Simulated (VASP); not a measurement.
# P (Amm2) in VASP: relaxation of cell and atoms with PBE

Aim: the relaxation of cell and atoms of P with PBE.

Everything below comes from runs of VASP 6.6.1. Logs are shortened: lines on timing, memory, paths and dates and some standing lists are left out, and cuts for length are marked.

### Step 1. The cell of the first run

It takes space group Amm2 (No. 38, orthorhombic). The conventional cell has a = 6.154 Å, b = 8.264 Å, c = 5.709 Å, α = 90.00°, β = 90.00°, γ = 90.00°. Within 2.7 Å of P (site symmetry 1) lie 4 P at 2.04 to 2.70 Å. P (site symmetry m) has 4 P at 2.06 Å within 2.7 Å. Within 2.7 Å of P (site symmetry m) lie 3 P at 2.04 to 2.05 Å.

The cell was generated, and may not be a known phase.

### Step 2. Relaxation of cell and atoms, PBE

The input, INCAR:

```
SYSTEM = P
PREC = Accurate
ENCUT = 600
EDIFF = 1E-6
ISMEAR = 0
SIGMA = 0.1
LREAL = .FALSE.
LASPH = .TRUE.
NELM = 60
ALGO = Normal
ISIF = 3
LWAVE = .FALSE.
LCHARG = .FALSE.
GGA = PE
IBRION = 2
NSW = 90
EDIFFG = -0.04
```

The input, KPOINTS:

```
regular mesh
0
G
  4 4 4
  0 0 0
```

The input, POSCAR:

```
P
1.0
    6.1542341100      0.0000000000      0.0000000000
    0.0000000000      4.1321992700      2.8542908000
    0.0000000000     -4.1321992700      2.8542908000
P
8
Direct
    0.2189772600      0.5102386100      0.0168337300
    0.7810227400      0.0168337300      0.5102386100
    0.2189772600      0.0168337300      0.5102386100
    0.7810227400      0.5102386100      0.0168337300
    0.0000000000      0.8382801300      0.1856857600
    0.0000000000      0.1856857600      0.8382801300
    0.5000000000      0.2063646400      0.4541022300
    0.5000000000      0.4541022300      0.2063646400
```

Potentials or basis: VASP PAW PBE potentials, release 64 (P).

The run is started by

```bash
$ cat potpaw_PBE.64/P/POTCAR > POTCAR
$ mpirun -np 1 vasp_std > vasp.out
```

OUTCAR:

```text
SYSTEM = P
   PREC = Accurate
   ENCUT = 600
   EDIFF = 1E-6
   ISMEAR = 0
   LREAL = .FALSE.
   LASPH = .TRUE.
   NELM = 60
   ISIF = 3
   GGA = PE
   IBRION = 2
   NSW = 90
   EDIFFG = -0.04

 ion  position               nearest neighbor table
   1  0.219  0.510  0.017-   8 2.04   6 2.06   5 2.06   4 2.70   3 2.85   3 2.85
   2  0.781  0.017  0.510-   7 2.04   5 2.06   6 2.06   3 2.70   4 2.85   4 2.85
   3  0.219  0.017  0.510-   7 2.04   5 2.06   6 2.06   2 2.70   1 2.85   1 2.85
   4  0.781  0.510  0.017-   8 2.04   6 2.06   5 2.06   1 2.70   2 2.85   2 2.85
   5  0.000  0.838  0.186-   2 2.06   3 2.06   1 2.06   4 2.06   6 2.87
   6  0.000  0.186  0.838-   1 2.06   4 2.06   3 2.06   2 2.06   5 2.87
   7  0.500  0.206  0.454-   2 2.04   3 2.04   8 2.05
   8  0.500  0.454  0.206-   1 2.04   4 2.04   7 2.05

  LATTYP: Found a base centered orthorhombic cell.
 ALAT       =     5.7085816000
 B/A-ratio  =     1.4477148824
 C/A-ratio  =     1.0780671174

  Lattice vectors:

 A1 = (   0.0000000000,   4.1321992700,   2.8542908000)
 A2 = (   0.0000000000,  -4.1321992700,   2.8542908000)
 A3 = (   6.1542341100,   0.0000000000,   0.0000000000)

Analysis of symmetry for initial positions (statically):
=====================================================================
 Subroutine PRICEL returns:
 Original cell was already a primitive cell.

 Routine SETGRP: Setting up the symmetry group for a
 base centered orthorhombic supercell.

 Subroutine GETGRP returns: Found  4 space group operations
 (whereof  4 operations were pure point group operations)
 out of a pool of  8 trial point group operations.

The static configuration has the point symmetry C_2v.

Analysis of symmetry for dynamics (positions and initial velocities):
=====================================================================
 Subroutine PRICEL returns:
 Original cell was already a primitive cell.

 Routine SETGRP: Setting up the symmetry group for a
 base centered orthorhombic supercell.

 Subroutine GETGRP returns: Found  4 space group operations
 (whereof  4 operations were pure point group operations)
 out of a pool of  8 trial point group operations.

The dynamic configuration has the point symmetry C_2v.

 Subroutine INISYM returns: Found  4 space group operations
 (whereof  4 operations are pure point group operations),
 and found     1 'primitive' translations

----------------------------------------------------------------------------------------

                                     Primitive cell

  volume of cell :     145.1722

  direct lattice vectors                    reciprocal lattice vectors
     6.154234110  0.000000000  0.000000000     0.162489756  0.000000000  0.000000000
     0.000000000  4.132199270  2.854290800     0.000000000  0.121000941  0.175174863
     0.000000000 -4.132199270  2.854290800     0.000000000 -0.121000941  0.175174863

  length of vectors
     6.154234110  5.022155591  5.022155591     0.162489756  0.212902467  0.212902467

  position of ions in fractional coordinates (direct lattice)
     0.218977260  0.510238610  0.016833730
     0.781022740  0.016833730  0.510238610
     0.218977260  0.016833730  0.510238610
     0.781022740  0.510238610  0.016833730
     0.000000000  0.838280130  0.185685760
     0.000000000  0.185685760  0.838280130
     0.500000000  0.206364640  0.454102230
     0.500000000  0.454102230  0.206364640

  ion indices of the primitive-cell ions
   primitive index   ion index
                 1           1
                 2           2
                 3           3
                 4           4
                 5           5
                 6           6
                 7           7
                 8           8

----------------------------------------------------------------------------------------

 KPOINTS: regular mesh

Automatic generation of k-mesh.
 Grid dimensions read from file:
 generate k-points for:    4    4    4

 Generating k-lattice:

  Cartesian coordinates                     Fractional coordinates (reciprocal lattice)
     0.040622439  0.000000000  0.000000000     0.250000000  0.000000000  0.000000000
     0.000000000  0.030250235  0.043793716     0.000000000  0.250000000  0.000000000
     0.000000000 -0.030250235  0.043793716     0.000000000  0.000000000  0.250000000

  Length of vectors
     0.040622439  0.053225617  0.053225617

  Shift w.r.t. Gamma in fractional coordinates (k-lattice)
     0.000000000  0.000000000  0.000000000

 Subroutine IBZKPT returns following result:
 ===========================================

 Found     21 irreducible k-points:

 Following reciprocal coordinates:
            Coordinates               Weight
  0.000000  0.000000  0.000000      1.000000
  0.250000  0.000000  0.000000      2.000000
  0.500000  0.000000  0.000000      1.000000
  0.000000  0.250000  0.000000      4.000000
  0.250000  0.250000  0.000000      8.000000
  0.500000  0.250000  0.000000      4.000000
[... 13 lines left out ...]
  0.250000  0.500000  0.500000      2.000000
  0.500000  0.500000  0.500000      1.000000
   k-points           NKPTS =     21   k-points in BZ     NKDIM =     21   number of bands    NBANDS=     25
   number of dos      NEDOS =    301   number of ions     NIONS =      8
   total plane-waves  NPLWV =  80000
   dimension x,y,z NGX =    50 NGY =   40 NGZ =   40
   dimension x,y,z NGXF=   100 NGYF=   80 NGZF=   80
   ions per type =               8
   NGX,Y,Z   is equivalent  to a cutoff of  13.51, 13.24, 13.24 a.u.
   NGXF,Y,Z  is equivalent  to a cutoff of  27.01, 26.48, 26.48 a.u.
 SYSTEM =  P
   PREC   = accura    normal or accurate (medium, high low for compatibility)
   ISTART =      0    job   : 0-new  1-cont  2-samecut
   ICHARG =      2    charge: 1-file 2-atom 10-const
   ISPIN  =      1    spin polarized calculation?
   LNONCOLLINEAR =      F non collinear calculations
   LSORBIT =      F    spin-orbit coupling
   LASPH  =      T    aspherical Exc in radial PAW
   ENCUT  =  600.0 eV  44.10 Ry    6.64 a.u.  12.29 10.03 10.03*2*pi/ulx,y,z
   NELM   =     60;   NELMIN=  2; NELMDL= -5     # of ELM steps
   EDIFF  = 0.1E-05   stopping-criterion for ELM
   LREAL  =      F    real-space projection
   EDIFFG = -.4E-01   stopping-criterion for IOM
   NSW    =     90    number of steps for IOM
   IBRION =      2    ionic relax: 0-MD 1-quasi-New 2-CG
   NFREE  =      1    steps in history (QN), initial steepest desc. (CG)
   ISIF   =      3    stress and relaxation
   ISYM   =      2    0-nonsym 1-usesym 2-fastsym
   POTIM  = 0.5000    time-step for ionic-motion
   TEBEG  =    0.0;   TEEND  =   0.0 temperature during run
   PSTRESS=    0.0 pullay stress
   NELECT =      40.0000    total number of electrons
   NUPDOWN=      -1.0000    fix difference up-down
   EMIN   =  10.00;   EMAX   =-10.00  energy-range for DOS
   EFERMI =   0.00;   METHOD = LEGACY
   ISMEAR =     0;   SIGMA  =   0.10  broadening in eV -4-tet -1-fermi 0-gaus
   EFERMI_NEDOS =   21; number of points for ismear=-14 and -15
   IALGO  =     38    algorithm
   IMIX   =      4    mixing-type and parameters
     AMIX     =   0.40;   BMIX     =  1.00
     AMIX_MAG =   1.60;   BMIX_MAG =  1.00
  volume/ion in A,a.u.               =      18.15       122.46
  Fermi-wavevector in a.u.,A,eV,Ry     =   1.065288  2.013102 15.440413  1.134838
  Thomas-Fermi vector in A             =   2.200835
   LORBIT       =      0    0 simple, 1 ext, 2 COOP (PROOUT), +10 PAW based schemes
   GGA     = PE    functional components
   LHFCALC =     F    Hartree Fock is set to
   AEXX    =    0.0000 exact exchange contribution
   IVDW    =     0    specifies the selected vdW correction
   LEPSILON=     F    determine dielectric tensor
   LRPA    =     F    only Hartree local field effects (RPA)
 conjugate gradient relaxation of ions
 non-spin polarized calculation
 Gauss-broadening in eV      SIGMA  =   0.10
  energy-cutoff  :      600.00
  volume of cell :      145.17
 maximum number of plane-waves:      4868
 NGX is ok and might be reduce to    50

--------------------------------------- Ionic step        1  -------------------------------------------

 number of electron      40.0000001 magnetization

 Free energy of the ion-electron system (eV)
  ---------------------------------------------------
  ext. energy  EPLUGINS =         0.00000000
  ---------------------------------------------------
  free energy    TOTEN  =       -35.81875592 eV

  energy without entropy =      -35.80013195  energy(sigma->0) =      -35.80944394

 E-fermi :   6.7024     XC(G=0):  -9.6580

 val. band max:        6.6969185910   @ k =   0.0000   0.2500   0.0000
 cond. band min:       6.7057482607   @ k =   0.2500   0.2500   0.0000
 fundamental gap:      0.0088296696
 Fermi energy:         6.7024402813

 k-point     1 :       0.0000    0.0000    0.0000
  band No.  band energies     occupation
      1     -10.6615      2.00000
      2      -7.3972      2.00000
      3      -6.8978      2.00000
      4      -6.4047      2.00000
      5      -5.9887      2.00000
      6      -3.7657      2.00000
[... 696 lines left out ...]
  FREE ENERGIE OF THE ION-ELECTRON SYSTEM (eV)
  ---------------------------------------------------
  free  energy   TOTEN  =       -39.0109081068 eV

  energy  without entropy=      -38.9903862602  energy(sigma->0) =      -39.00064718

[... ionic steps 4 to 30 ...]

--------------------------------------- Ionic step       31  -------------------------------------------

 number of electron      40.0000001 magnetization

------------------------ aborting loop because EDIFF is reached ----------------------------------------

  FORCE on cell =-STRESS in cart. coord.  units (eV):
  Direction    XX          YY          ZZ          XY          YZ          ZX
  --------------------------------------------------------------------------------------
  -------------------------------------------------------------------------------------
  Total        0.0321728      0.2110789      0.0460982      0.0000000      0.0000000      0.0000000
  in kB        0.2775112      1.8206948      0.3976269      0.0000000      0.0000000      0.0000000
  external PRESSURE =       0.8319443 kB  Pullay stress =       0.0000000 kB
[... 69 lines left out ...]
  energy  without entropy=      -40.5550881547  energy(sigma->0) =      -40.56504461

--------------------------------------- Ionic step       33  -------------------------------------------

 number of electron      40.0000001 magnetization

 Free energy of the ion-electron system (eV)
  ---------------------------------------------------
  ext. energy  EPLUGINS =         0.00000000
  ---------------------------------------------------
  free energy    TOTEN  =       -40.57672796 eV

  energy without entropy =      -40.55639625  energy(sigma->0) =      -40.56656211

 E-fermi :   4.0383     XC(G=0):  -8.4844

 val. band max:        4.0328075172   @ k =   0.0000  -0.2500   0.2500
 cond. band min:       4.0504165417   @ k =   0.5000  -0.2500   0.2500
 fundamental gap:      0.0176090245
 Fermi energy:         4.0383209755

 k-point     1 :       0.0000    0.0000    0.0000
  band No.  band energies     occupation
      1     -11.2520      2.00000
      2      -7.8561      2.00000
      3      -7.6561      2.00000
      4      -7.5358      2.00000
      5      -7.2584      2.00000
      6      -5.9466      2.00000
[... 612 lines left out ...]
  FREE ENERGIE OF THE ION-ELECTRON SYSTEM (eV)
  ---------------------------------------------------
  free  energy   TOTEN  =       -40.5767279649 eV

  energy  without entropy=      -40.5563962507  energy(sigma->0) =      -40.56656211

 reached required accuracy - stopping structural energy minimisation
```

Wall time 61 min (1 thread of Intel Xeon 8259CL, shared host); peak memory 0.3 GiB.

What came out:

- Free energy: -40.5767 eV
- Relaxed volume: 23.54 Å³/atom
- Relaxed cell: a = 5.986 Å, b = 6.103 Å, c = 6.103 Å, α = 122.38°, β = 90.00°, γ = 90.00°
- Space group after relaxing (to 0.1 Å): Cmcm (No. 63)
- Energy gained by relaxing: 594.7 meV/atom
- Ionic steps: 33
- Pressure after relaxing: 0.0 GPa
- Largest force after relaxing: 0.038 eV/Å
- Band gap on the k mesh: zero (bands 20 and 21 overlap by 1.04 eV)

Forces on the atoms (eV/Å):
```
P   -0.003 -0.036 -0.013
P    0.003  0.036 -0.013
P   -0.003  0.036 -0.013
P    0.003 -0.036 -0.013
P    0.000 -0.002 -0.011
P    0.000  0.002 -0.011
P    0.000 -0.008  0.038
P    0.000  0.008  0.038
```

The path:
```
step  energy change (eV)  largest force (eV/Å)  pressure (GPa)  volume (Å³)
   1              0.0000                2.9350           26.28       145.17
   2             -2.0208                0.7315           -7.57       216.49
   3             -3.1922                0.4910           -0.15       181.87
   4             -3.1926                0.5058            0.13       181.09
   5             -3.2882                0.5076           -0.03       181.96
   6             -3.4962                0.5554           -0.35       184.36
   7             -3.5952                0.9526           -0.07       188.10
   8             -3.6680                0.8416           -0.45       188.75
   9             -3.7718                0.7561           -1.29       190.27
  10             -3.7133                1.1110           -3.01       192.98
  11             -3.7935                0.9397           -1.82       191.20
  12             -3.9709                0.7444           -1.25       188.36
  13             -4.0947                0.5896           -0.10       184.36
  14             -4.0986                0.7213            0.20       183.51
  15             -4.2466                0.6290            0.01       182.68
  16             -4.4288                0.8882           -0.11       179.68
  17             -4.4346                0.7010           -0.19       180.34
  18             -4.5624                0.5912            0.04       179.08
  19             -4.6137                0.5894            0.44       177.89
  20             -4.6148                0.6104            0.58       177.59
  21             -4.6985                0.3316           -0.05       179.41
  22             -4.7129                0.2478           -0.31       180.65
  23             -4.7315                0.1256            0.32       179.26
  24             -4.7322                0.1329            0.48       178.92
  25             -4.7380                0.1539           -0.11       180.82
  26             -4.7381                0.1373           -0.04       180.59
  27             -4.7449                0.0851            0.09       181.50
  28             -4.7464                0.0967            0.20       182.15
  29             -4.7507                0.0691            0.04       183.87
  30             -4.7514                0.0833           -0.06       184.94
  31             -4.7546                0.0782            0.08       185.75
  32             -4.7562                0.0797            0.28       186.83
  33             -4.7580                0.0385            0.01       188.31
```

Final structure:
```xyz
8
Lattice="5.9858 0.0000 0.0000 0.0000 5.3479 2.9413 0.0000 -5.3479 2.9413" Properties=species:S:1:pos:R:3 pbc="T T T"
P     1.4964   -2.2318    4.2221
P     4.4895    2.2318    4.2221
P     1.4964    2.2318    4.2221
P     4.4895   -2.2318    4.2221
P     0.0000    3.5521    3.1353
P     0.0000   -3.5521    3.1353
P     2.9929   -1.7933    2.3581
P     2.9929    1.7933    2.3581
```

Levels at points of the mesh, in eV from the Fermi level:
```csv
k point,band 16,band 17,band 18,band 19,band 20,band 21,band 22,band 23,band 24,band 25
"(0.00, 0.00, 0.00)",-2.69,-2.21,-1.57,-0.23,0.66,1.27,1.33,2.17,2.64,2.98
"(0.50, 0.00, 0.00)",-3.31,-0.77,-0.77,-0.71,-0.69,0.23,0.24,1.75,1.75,2.32
"(0.00, 0.50, 0.00)",-2.87,-1.29,-0.87,-0.72,-0.58,-0.08,0.02,1.69,1.87,2.55
"(0.50, 0.50, 0.00)",-3.44,-1.77,-1.75,-1.01,-1.00,2.02,2.03,2.25,2.26,3.18
"(0.00, 0.50, 0.50)",-2.60,-1.82,-1.25,-0.17,0.66,0.78,1.31,2.44,3.04,3.08
"(0.50, 0.50, 0.50)",-2.84,-1.55,-1.53,-0.16,-0.15,-0.04,-0.03,1.99,2.01,3.45
```

Caveat: the volume moved by over 15 % at a fixed basis, so the end points are rough.
